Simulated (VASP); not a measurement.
Write the native input for VASP 6.6.1 that does the following.

```yaml
Task: single point
Functional: r2SCAN
Potentials_or_basis: VASP PAW PBE potentials, release 64 (Ti_sv, O)
Cutoff: 520 eV
k_mesh: 6 × 6 × 6
Occupations: gaussian, width 0.05 eV
Spin: no spin polarisation
Dipole_correction: no
Further_INCAR_settings: ALGO = Normal; EDIFF = 1e-07; NBANDS = 33
```

TiO2:

```xyz
6
Lattice="2.6712 -2.6713 -0.0190 2.6712 2.6713 -0.0190 -2.6353 0.0000 4.5233" Properties=species:S:1:pos:R:3 pbc="T T T"
Ti    2.0123    2.0036    1.1119
Ti    0.6947   -2.0036    3.3735
O    -0.6440   -0.6679    2.9981
O     3.3510    0.6679    1.4873
O     2.0333   -0.6679    3.7490
O     0.6736    0.6679    0.7364
```

This cell differs from its parent crystal: strain -0.0600 x Voigt [0, 0, 1, 0, 0, 0].

The input as run:

POSCAR

```
TiO2
1.0
    2.6711600402     -2.6712510909     -0.0189583139
    2.6711600402      2.6712510909     -0.0189583139
   -2.6353413730      0.0000000000      4.5233245356
Ti O
2 4
Direct
    0.1249747467      0.8750252533      0.2500000000
    0.8750252533      0.1249747467      0.7500000000
    0.3322819419      0.0822483592      0.6645446501
    0.6677180581      0.9177516408      0.3354553499
    0.9177516408      0.6677180581      0.8354553499
    0.0822483592      0.3322819419      0.1645446501
```

INCAR.step1

```
ALGO = Normal
EDIFF = 1E-4
ENCUT = 520
GGA = PE
ISMEAR = 0
LASPH = True
LCHARG = False
LREAL = False
LWAVE = True
NBANDS = 33
NELM = 60
PREC = Accurate
SIGMA = 0.05
```

INCAR.step2

```
ALGO = Normal
EDIFF = 1E-7
ENCUT = 520
ISIF = 2
ISMEAR = 0
ISTART = 1
LASPH = True
LCHARG = True
LELF = True
LMIXTAU = True
LREAL = False
LVHAR = True
LWAVE = False
METAGGA = R2SCAN
NBANDS = 33
NELM = 60
PREC = Accurate
SIGMA = 0.05
```

KPOINTS

```
k-points
0
Gamma
  6 6 6
```

Potentials or basis: VASP PAW PBE potentials, release 64 (Ti_sv, O).

Command:

```console
$ cat potpaw_PBE.64/Ti_sv/POTCAR potpaw_PBE.64/O/POTCAR > POTCAR
$ cp INCAR.step1 INCAR
$ mpirun -np 1 vasp_std > vasp.out
$ cp INCAR.step2 INCAR
$ mpirun -np 1 vasp_std > vasp.out
```

It gave:

* Pressure: 19.8 GPa
* Largest force: 1.697 eV/Å
* Band gap on the k mesh: 2.70 eV (least direct gap 2.98 eV)

Caveat: the cell differs from its parent crystal (strain -0.0600 x Voigt [0, 0, 1, 0, 0, 0]); the stress differs along the axes, from 11 to 37 GPa; the PAW data sets were made with another functional, which shifts forces and pressure a little.

It took 11 min on 1 thread of Intel Xeon 8259CL, on a shared host, peak memory 0.26 GiB.
